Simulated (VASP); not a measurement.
# CdSe in VASP: single point with PBE+D3(BJ)

Aim: the single point of CdSe with PBE+D3(BJ).

Program: VASP 6.6.1. These are calculated values, not measurements. Logs are shortened: lines on timing, memory, paths and dates and some standing lists are left out, and cuts for length are marked.

## Step 1: The cell of the first run

The cell holds a slab with vacuum, 2 atoms: a = 4.402 Å, b = 4.402 Å, c = 28.000 Å, α = 90.00°, β = 90.00°, γ = 120.00°.

## Step 2: Single point, PBE+D3(BJ), non-collinear spin, zero start, spin-orbit coupling

INCAR reads:

```
PREC = Accurate
ENCUT = 520
EDIFF = 1E-6
ISMEAR = 0
SIGMA = 0.02
LREAL = F
LASPH = T
NELM = 150
ALGO = Normal
ISIF = 2
LWAVE = F
LCHARG = F
MAGMOM = 0 0 0 0 0 0
LORBIT = 11
LSORBIT = T
GGA_COMPAT = F
LORBMOM = T
LDIPOL = T
IDIPOL = 3
DIPOL = 0.5 0.5 0.500
GGA = PE
IVDW = 12
NBANDS = 30
```

KPOINTS reads:

```
Automatic mesh
0
Gamma
  9 9 1
```

POSCAR reads:

```
CdSe
1.0
    4.4024657553      0.0000000000      0.0000000000
   -2.2012328777      3.8126471834      0.0000000000
    0.0000000000      0.0000000000     28.0000000000
Cd Se
1 1
Direct
    0.3333333333      0.6666666667      0.5061968857
    0.6666666667      0.3333333333      0.4938031143
```

Potentials or basis: VASP PAW PBE potentials, release 64 (Cd, Se).

On the command line:

```
cat potpaw_PBE.64/Cd/POTCAR potpaw_PBE.64/Se/POTCAR > POTCAR
mpirun -np 1 vasp_ncl > vasp.out
```

OUTCAR:

```text
PREC = Accurate
   ENCUT = 520
   EDIFF = 1E-6
   ISMEAR = 0
   LREAL = F
   LASPH = T
   NELM = 150
   ISIF = 2
   LORBIT = 11
   LSORBIT = T
   GGA = PE
   IVDW = 12
 IVDW          = 12

 ion  position               nearest neighbor table
   1  0.333  0.667  0.506-   2 2.57   2 2.57   2 2.57
   2  0.667  0.333  0.494-   1 2.57   1 2.57   1 2.57

  LATTYP: Found a hexagonal cell.
 ALAT       =     4.4024657553
 C/A-ratio  =     6.3600721860

  Lattice vectors:

 A1 = (   4.4024657553,   0.0000000000,   0.0000000000)
 A2 = (  -2.2012328777,   3.8126471834,   0.0000000000)
 A3 = (   0.0000000000,   0.0000000000,  28.0000000000)

Analysis of symmetry for initial positions (statically):
=====================================================================
 Subroutine PRICEL returns:
 Original cell was already a primitive cell.

 Routine SETGRP: Setting up the symmetry group for a
 hexagonal supercell.

 Subroutine GETGRP returns: Found  6 space group operations
 (whereof  6 operations were pure point group operations)
 out of a pool of 24 trial point group operations.

The static configuration has the point symmetry C_3v.

Analysis of symmetry for dynamics (positions and initial velocities):
=====================================================================
 Subroutine PRICEL returns:
 Original cell was already a primitive cell.

 Routine SETGRP: Setting up the symmetry group for a
 hexagonal supercell.

 Subroutine GETGRP returns: Found  6 space group operations
 (whereof  6 operations were pure point group operations)
 out of a pool of 24 trial point group operations.

The dynamic configuration has the point symmetry C_3v.

Analysis of structural, dynamic, and magnetic symmetry:
=====================================================================
 Subroutine PRICEL returns:
 Original cell was already a primitive cell.

 Routine SETGRP: Setting up the symmetry group for a
 hexagonal supercell.

 Subroutine GETGRP returns: Found  6 space group operations
 (whereof  6 operations were pure point group operations)
 out of a pool of 24 trial point group operations.

The overall configuration has the point symmetry C_3v.

 Subroutine INISYM returns: Found  6 space group operations
 (whereof  6 operations are pure point group operations),
 and found     1 'primitive' translations

----------------------------------------------------------------------------------------

                                     Primitive cell

  volume of cell :     469.9814

  direct lattice vectors                    reciprocal lattice vectors
     4.402465755  0.000000000  0.000000000     0.227145435  0.131142478  0.000000000
    -2.201232878  3.812647183  0.000000000     0.000000000  0.262284956  0.000000000
     0.000000000  0.000000000 28.000000000     0.000000000  0.000000000  0.035714286

  length of vectors
     4.402465755  4.402465755 28.000000000     0.262284956  0.262284956  0.035714286

  position of ions in fractional coordinates (direct lattice)
     0.333333333  0.666666667  0.506196886
     0.666666667  0.333333333  0.493803114

  ion indices of the primitive-cell ions
   primitive index   ion index
                 1           1
                 2           2

----------------------------------------------------------------------------------------

 KPOINTS: Automatic mesh

Automatic generation of k-mesh.
 Grid dimensions read from file:
 generate k-points for:    9    9    1

 Generating k-lattice:

  Cartesian coordinates                     Fractional coordinates (reciprocal lattice)
     0.025238382  0.014571386  0.000000000     0.111111111 -0.000000000  0.000000000
     0.000000000  0.029142773  0.000000000     0.000000000  0.111111111  0.000000000
     0.000000000  0.000000000  0.035714286     0.000000000  0.000000000  1.000000000

  Length of vectors
     0.029142773  0.029142773  0.035714286

  Shift w.r.t. Gamma in fractional coordinates (k-lattice)
     0.000000000  0.000000000  0.000000000

 Subroutine IBZKPT returns following result:
 ===========================================

 Found     19 irreducible k-points:

 Following reciprocal coordinates:
            Coordinates               Weight
  0.000000  0.000000  0.000000      1.000000
  0.111111 -0.000000  0.000000      3.000000
 -0.111111  0.000000  0.000000      3.000000
  0.222222  0.000000  0.000000      3.000000
 -0.222222 -0.000000  0.000000      3.000000
[... 42 lines left out ...]
   PSTRESS=    0.0 pullay stress
   NELECT =      18.0000    total number of electrons
   NUPDOWN=      -1.0000    fix difference up-down
   EMIN   =  10.00;   EMAX   =-10.00  energy-range for DOS
   EFERMI =   0.00;   METHOD = LEGACY
   ISMEAR =     0;   SIGMA  =   0.02  broadening in eV -4-tet -1-fermi 0-gaus
   EFERMI_NEDOS =   21; number of points for ismear=-14 and -15
   IALGO  =     38    algorithm
   IMIX   =      4    mixing-type and parameters
     AMIX     =   0.40;   BMIX     =  1.00
     AMIX_MAG =   1.60;   BMIX_MAG =  1.00
  volume/ion in A,a.u.               =     234.99      1585.80
  Fermi-wavevector in a.u.,A,eV,Ry     =   0.551830  1.042808  4.143199  0.304517
  Thomas-Fermi vector in A             =   1.584005
   LORBIT       =     11    0 simple, 1 ext, 2 COOP (PROOUT), +10 PAW based schemes
   GGA     = PE    functional components
   LHFCALC =     F    Hartree Fock is set to
   AEXX    =    0.0000 exact exchange contribution
   IVDW    =    12    specifies the selected vdW correction
   LEPSILON=     F    determine dielectric tensor
   LRPA    =     F    only Hartree local field effects (RPA)
 Gauss-broadening in eV      SIGMA  =   0.02
  energy-cutoff  :      520.00
  volume of cell :      469.98
 maximum number of plane-waves:     25360
 NGX is ok and might be reduce to    36
   NGX = 17   NGY = 17   NGZ =105

 number of electron      18.0000000 magnetization       0.0000000      0.0000000      0.0000000

 dipolmoment           0.000000      0.000000      0.000002 electrons x Angstroem

 number of electron      18.0000005 magnetization       0.0000000     -0.0000000     -0.0000000

 number of electron      18.0000005 magnetization       0.0000000     -0.0000000      0.0000000

 dipolmoment           0.000000      0.000000     -0.068795 electrons x Angstroem

 Free energy of the ion-electron system (eV)
  ---------------------------------------------------
  ext. energy  EPLUGINS =         0.00000000
  ---------------------------------------------------
  free energy    TOTEN  =        -5.02780712 eV

  energy without entropy =       -5.02780712  energy(sigma->0) =       -5.02780712

 E-fermi :  -4.6550     XC(G=0):  -1.4835

 val. band max:       -4.7960186444   @ k =   0.0000   0.0000   0.0000
 cond. band min:      -3.6280049933   @ k =   0.0000   0.0000   0.0000
 fundamental gap:      1.1680136511
 Fermi energy:        -4.6549582381

 k-point     1 :       0.0000    0.0000    0.0000
  band No.  band energies     occupation
      1     -16.7667      1.00000
      2     -16.7667      1.00000
      3     -13.0194      1.00000
      4     -13.0194      1.00000
      5     -12.6862      1.00000
      6     -12.6862      1.00000
[... 616 lines left out ...]
     29       3.5587      0.00000
     30       3.5622      0.00000

------------------------ aborting loop because EDIFF is reached ----------------------------------------

 vacuum level on the upper side and lower side of the slab       (xc-potential included)        -0.362         0.365

 Edisp (eV)   -0.27459

 E8    (eV) :    -0.1256

  FORCE on cell =-STRESS in cart. coord.  units (eV):
  Direction    XX          YY          ZZ          XY          YZ          ZX
  --------------------------------------------------------------------------------------
  -------------------------------------------------------------------------------------
  Total       0.13807     0.13807     0.00638    -0.00000     0.00000    -0.00000
  in kB       0.47069     0.47069     0.02175    -0.00000     0.00000    -0.00000
  external pressure =        0.32 kB  Pullay stress =        0.00 kB

 VOLUME and BASIS-vectors are now :
 -----------------------------------------------------------------------------
  energy-cutoff  :      520.00
  volume of cell :      469.98
      direct lattice vectors                 reciprocal lattice vectors
     4.402465755  0.000000000  0.000000000     0.227145435  0.131142478  0.000000000
    -2.201232878  3.812647183  0.000000000     0.000000000  0.262284956  0.000000000
     0.000000000  0.000000000 28.000000000     0.000000000  0.000000000  0.035714286

 POSITION                                       TOTAL-FORCE (eV/Angst)
 -----------------------------------------------------------------------------------
     -0.00000      2.54176     14.17351         0.000000      0.000000      0.018724
      2.20123      1.27088     13.82649        -0.000000     -0.000000     -0.018724
 -----------------------------------------------------------------------------------
    total drift:                               -0.000000      0.000000      0.000015

  FREE ENERGIE OF THE ION-ELECTRON SYSTEM (eV)
  ---------------------------------------------------
  free  energy   TOTEN  =        -5.3023927480 eV

  energy  without entropy=       -5.3023927480  energy(sigma->0) =       -5.30239275

 vacuum level on the upper side and lower side of the slab         0.376         1.118

 orbital moment (x)

 # of ion     p       d       tot
 ----------------------------------------
  1        -0.000  -0.000  -0.000
  2        -0.000  -0.000  -0.000
 ----------------------------------------
           -0.000  -0.000  -0.000

 orbital moment (y)

 # of ion     p       d       tot
 ----------------------------------------
  1        -0.000   0.000   0.000
  2        -0.000   0.000  -0.000
 ----------------------------------------
           -0.000   0.000   0.000

 orbital moment (z)

 # of ion     p       d       tot
 ----------------------------------------
  1         0.000   0.000   0.000
  2         0.000   0.000   0.000
 ----------------------------------------
            0.000   0.000   0.000

 Spin-Orbit-Coupling matrix elements

 Ion:    1  E_soc:     -0.0578495
 l=   1
     0.0000000    -0.0025276    -0.0031570
    -0.0025276     0.0000000    -0.0025276
    -0.0031570    -0.0025276     0.0000000
 l=   2
     0.0000000    -0.0013852     0.0000000    -0.0013852    -0.0055918
    -0.0013852     0.0000000    -0.0041075    -0.0013648    -0.0013852
     0.0000000    -0.0041075     0.0000000    -0.0041075     0.0000000
    -0.0013852    -0.0013648    -0.0041075     0.0000000    -0.0013852
    -0.0055918    -0.0013852     0.0000000    -0.0013852     0.0000000
 l=   3
     0.0000000     0.0000000     0.0000000     0.0000000     0.0000000     0.0000000     0.0000000
     0.0000000     0.0000000     0.0000000     0.0000000     0.0000000     0.0000000     0.0000000
     0.0000000     0.0000000     0.0000000     0.0000000     0.0000000     0.0000000     0.0000000
     0.0000000     0.0000000     0.0000000     0.0000000     0.0000000     0.0000000     0.0000000
     0.0000000     0.0000000     0.0000000     0.0000000     0.0000000     0.0000000     0.0000000
     0.0000000     0.0000000     0.0000000     0.0000000     0.0000000     0.0000000     0.0000000
     0.0000000     0.0000000     0.0000000     0.0000000     0.0000000     0.0000000     0.0000000

 Ion:    2  E_soc:     -0.0412324
 l=   1
     0.0000000    -0.0070252    -0.0065452
    -0.0070252     0.0000000    -0.0070252
    -0.0065452    -0.0070252     0.0000000
 l=   2
     0.0000000    -0.0000010     0.0000000    -0.0000010    -0.0000108
    -0.0000010     0.0000000    -0.0000029    -0.0000001    -0.0000010
     0.0000000    -0.0000029     0.0000000    -0.0000029     0.0000000
    -0.0000010    -0.0000001    -0.0000029     0.0000000    -0.0000010
    -0.0000108    -0.0000010     0.0000000    -0.0000010     0.0000000
 l=   3
     0.0000000     0.0000000     0.0000000     0.0000000     0.0000000     0.0000000     0.0000000
     0.0000000     0.0000000     0.0000000     0.0000000     0.0000000     0.0000000     0.0000000
     0.0000000     0.0000000     0.0000000     0.0000000     0.0000000     0.0000000     0.0000000
     0.0000000     0.0000000     0.0000000     0.0000000     0.0000000     0.0000000     0.0000000
     0.0000000     0.0000000     0.0000000     0.0000000     0.0000000     0.0000000     0.0000000
     0.0000000     0.0000000     0.0000000     0.0000000     0.0000000     0.0000000     0.0000000
     0.0000000     0.0000000     0.0000000     0.0000000     0.0000000     0.0000000     0.0000000

 total charge

# of ion       s       p       d       tot
------------------------------------------
    1        0.474   0.283   9.545  10.303
    2        1.442   2.377   0.020   3.839
--------------------------------------------------
tot          1.917   2.660   9.565  14.141

 magnetization (x)

# of ion       s       p       d       tot
------------------------------------------
    1        0.000   0.000  -0.000  -0.000
    2        0.000   0.000   0.000   0.000
--------------------------------------------------
tot          0.000   0.000  -0.000  -0.000

 magnetization (y)

# of ion       s       p       d       tot
------------------------------------------
    1        0.000   0.000   0.000   0.000
    2        0.000   0.000   0.000   0.000
--------------------------------------------------
tot          0.000   0.000   0.000   0.000

 magnetization (z)

# of ion       s       p       d       tot
------------------------------------------
    1       -0.000   0.000   0.000  -0.000
    2        0.000   0.000  -0.000   0.000
--------------------------------------------------
tot         -0.000   0.000  -0.000  -0.000
```

It took 32 min on 1 thread of Intel Xeon 6975P-C (Granite Rapids), shared host; peak memory 1.7 GiB.

What came out:

```yaml
Free_energy: -5.3024 eV
Largest_force: 0.019 eV/Å
Net_moment: 0.00 μB per cell
Valence_electrons_inside_the_program's_atomic_spheres: Cd 10.30; Se 3.84
Dispersion_energy_per_atom: -0.137 eV
```

Forces on the atoms (eV/Å):
```
Cd   0.000  0.000  0.019
Se   0.000  0.000 -0.019
```

Moments on the atoms (μB; x, y, z):
```
Cd  0.00 0.00 0.00
Se  0.00 0.00 0.00
```
